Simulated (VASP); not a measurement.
# LiH12ClO6 in VASP: further runs, part 2 of 2

VASP 6.6.1. Earlier steps stand in the parts before.

## (5) Single point, PBE

This run uses another cell than the first one, of 14.56 Å³/atom.

The input, INCAR:

```
SYSTEM = LiH12ClO6
PREC = Accurate ; ENCUT = 650
EDIFF = 1E-6 ; ISMEAR = -1
SIGMA = 0.02 ; LREAL = .False.
LASPH = .True. ; NELM = 120
ALGO = Normal ; ISIF = 2
LWAVE = .False. ; LCHARG = .False.
GGA = PE ; NBANDS = 45
GGA_COMPAT = .False.
```

The input, KPOINTS:

```
regular mesh
0
Gamma
  1 1 1
  0 0 0
```

The input, POSCAR:

```
LiH12ClO6
1.0
    6.6282230000      0.0000000000      0.0000000000
    0.0000000000      6.6282230000      0.0000000000
    0.0000000000      0.0000000000      6.6282230000
O H Li Cl
6 12 1 1
Direct
    0.5265362979      0.9148304153      0.4618734161
    0.2243889501      0.7084553432      0.2401850390
    0.7048344632      0.1017165536      1.0303213999
    0.8252588967      0.4877777950      0.4641968141
    0.1022445986      0.1407918834      0.7432007040
    0.0091728960      0.1025161646      0.2992506438
    0.6337897805      0.9504206482      0.3655730955
    0.5899318716      0.8201896647      0.5386511588
    0.3197237027      0.7434722700      0.3368474476
    0.1626227723      0.8305242597      0.1795654733
    0.6490879984      0.0891490826      0.8882320344
    0.8426391206      0.0737150817      1.0389662508
    0.7285059661      0.5663961517      0.5395865528
    0.9395278342      0.5695795087      0.4319558953
    0.1025463386      0.0203372759      0.6586229824
    0.0115264680      0.2342709351      0.6947110862
    0.1022445986      0.1766536823      0.4088124374
   -0.0565159018      0.2221108131      0.2379069020
    0.3587839456      0.6084587076      0.9758573301
    0.6529200964      0.6757618143      0.8509973186
```

The run is started by

```
$ cat potpaw_PBE.64/O/POTCAR potpaw_PBE.64/H/POTCAR potpaw_PBE.64/Li_sv/POTCAR potpaw_PBE.64/Cl/POTCAR > POTCAR
$ mpirun -np 1 vasp_gam > vasp.out
```

Run time: 63 s. Hardware: 1 thread of Intel Xeon 8481C, shared host; peak memory 0.42 GiB.

Results (log left out):

```yaml
Free_energy: -92.4461 eV
Pressure: 1.1 GPa
Largest_force: 4.339 eV/Å
```

Forces on the atoms (eV/Å):
```
O   -1.364  2.514 -2.798
O   -2.432 -1.197 -3.226
O   -3.235  0.941 -0.863
O    0.088 -1.441 -0.537
O    2.526 -2.090  1.266
O    1.865  2.089  1.873
H   -0.531  0.350 -0.219
H    1.603 -2.672  3.020
H    2.177  1.531  1.799
H    0.321 -0.120  1.060
H    1.260 -0.138  1.712
H    1.843 -0.774 -0.826
H   -0.041  0.269  0.731
H    0.499  0.822 -0.223
H   -0.297  0.428  0.106
H   -2.373  1.810 -1.262
H   -1.715 -1.627 -2.289
H   -0.056 -0.440  0.469
Li   0.131 -0.016  0.494
Cl  -0.270 -0.241 -0.286
```

Stress tensor (GPa, compression positive):
```
 1.31 -1.50  0.29
-1.50  1.79 -0.87
 0.29 -0.87  0.08
```

Levels at points of the mesh, in eV from the Fermi level:
| k point | band 25 | band 26 | band 27 | band 28 | band 29 | band 30 | band 31 | band 32 | band 33 | band 34 |
| --- | --- | --- | --- | --- | --- | --- | --- | --- | --- | --- |
| (0.00, 0.00, 0.00) | -2.06 | -1.90 | -1.56 | -1.28 | -0.65 | 2.58 | 5.11 | 5.87 | 6.01 | 6.11 |

Caveat: the k points lie up to 0.95 Å⁻¹ apart, too coarse for converged energies, forces and pressures.

## (6) Single point, PBE

This run uses another cell than the first one, of 15.48 Å³/atom.

The input, INCAR:

```
PREC = Accurate ; ENCUT = 650
EDIFF = 1E-6 ; ISMEAR = -1
SIGMA = 0.02 ; LREAL = False
LASPH = True ; NELM = 120
ALGO = Normal ; ISIF = 2
LWAVE = False ; LCHARG = True
GGA = PE ; LELF = True
LVHAR = True ; NBANDS = 45
GGA_COMPAT = False
```

The input, KPOINTS:

```
Automatic mesh
0
Gamma
  1 1 1
```

The input, POSCAR:

```
LiH12ClO6
1.0
    6.6738660000      0.0460300000      0.0048080000
    0.0460300000      6.8971530000     -0.0879980000
    0.0048080000     -0.0879980000      6.7293510000
O H Li Cl
6 12 1 1
Direct
    0.5247902500      0.8938195216      0.3905326292
    0.1547045093      0.6688414607      0.2570846567
    0.6104530085      0.1999546728      1.0013537046
    0.8787947050      0.4778100021      0.4884157595
    0.2105862002      0.2737998078      0.7015210437
    0.1094941268      0.0346475649      0.3444347707
    0.5956835546      0.8017415857      0.3085717493
    0.5721122820      0.8558081366      0.5213071348
    0.2817878114      0.7172884226      0.3263561539
    0.0751266466      0.7880128139      0.3000411693
    0.6129205611      0.0975942072      1.0936034059
    0.5783848803      0.1185180829      0.8904794058
    0.9236007380      0.4652549329      0.6232845978
    0.9872355960      0.5202445170      0.4107875854
    0.3367429989      0.2736103308      0.7753880131
    0.0931734304      0.2805783098      0.7816121276
    0.1341740050      0.0885708063      0.4916297196
   -0.0288450344      0.0508658334      0.3466180882
    0.2876393849      0.6894371857      0.9772244193
    0.6050093617      0.7148935926      0.8406903313
```

Potentials or basis: VASP PAW PBE potentials, release 64 (O, H, Li_sv, Cl).

The run is started by

```
$ cat potpaw_PBE.64/O/POTCAR potpaw_PBE.64/H/POTCAR potpaw_PBE.64/Li_sv/POTCAR potpaw_PBE.64/Cl/POTCAR > POTCAR
$ mpirun -np 1 vasp_gam > vasp.out
```

It took 51 s on 1 thread of Intel Xeon 8481C, shared host; peak memory 0.44 GiB.

Results (log left out):

| Property | Result |
| --- | --- |
| Free energy | -92.5550 eV |
| Pressure | 0.6 GPa |
| Largest force | 3.675 eV/Å |

Forces on the atoms (eV/Å):
```
O   -0.473  0.402  0.383
O    1.376  0.930  0.272
O    0.062  1.014  0.120
O   -1.924 -0.665  0.431
O    0.915 -0.106 -1.351
O    2.018  0.670  2.997
H    0.730 -0.832 -1.004
H   -0.117 -0.032  0.636
H   -0.789 -0.668 -0.474
H    0.387 -0.252 -0.440
H    0.043 -0.496  1.557
H   -0.078 -0.682 -1.677
H    0.089  0.268  0.157
H    1.561  0.379 -0.769
H   -0.565  0.036  0.408
H   -0.402 -0.148  1.257
H    0.400 -0.623 -2.445
H   -2.910  0.682 -0.496
Li   0.290 -0.068  0.207
Cl  -0.615  0.192  0.231
```

Stress tensor (GPa, compression positive):
```
 0.82 -0.96 -0.30
-0.96  0.87 -0.56
-0.30 -0.56  0.13
```

Levels at points of the mesh, in eV from the Fermi level:
| k point | band 25 | band 26 | band 27 | band 28 | band 29 | band 30 | band 31 | band 32 | band 33 | band 34 |
| --- | --- | --- | --- | --- | --- | --- | --- | --- | --- | --- |
| (0.00, 0.00, 0.00) | -1.63 | -1.32 | -0.95 | -0.77 | -0.62 | 2.97 | 5.29 | 5.73 | 6.22 | 6.62 |

Caveat: the k points lie up to 0.94 Å⁻¹ apart, too coarse for converged energies, forces and pressures; the atoms stand as in a frame of molecular dynamics.

## (7) Overview

| cell | pressure (GPa) | largest force (eV/Å) |
| --- | --- | --- |
| a = 6.177, b = 7.706, c = 7.192 Å, angles 86.2, 80.2, 86.2°, 20 atoms, atomic positions A | -2.1 | 3.75 |
| a = 6.480, b = 7.165, c = 6.801 Å, angles 90.0, 84.5, 86.9°, 20 atoms, atomic positions B | -1.8 | 3.77 |
| a = 6.628 Å, 20 atoms, atomic positions C | -0.2 | 3.35 |
| a = 6.628 Å, 20 atoms, atomic positions D | 1.1 | 4.34 |
| a = 6.674, b = 6.898, c = 6.730 Å, angles 91.5, 89.9, 89.2°, 20 atoms, atomic positions E | 0.6 | 3.67 |

Alike in all rows: task single point; level PBE; potentials or basis VASP PAW PBE potentials, release 64 (O, H, Li_sv, Cl); no spin polarisation; k mesh 1 × 1 × 1; cutoff (eV) 650; smearing fermi-dirac 0.02 eV.

Caveats: all runs use coarse meshes; the atoms stand as in a frame of molecular dynamics (at least some runs).

Total energies depend on the potentials used, so only differences within one code and one set of settings carry meaning.
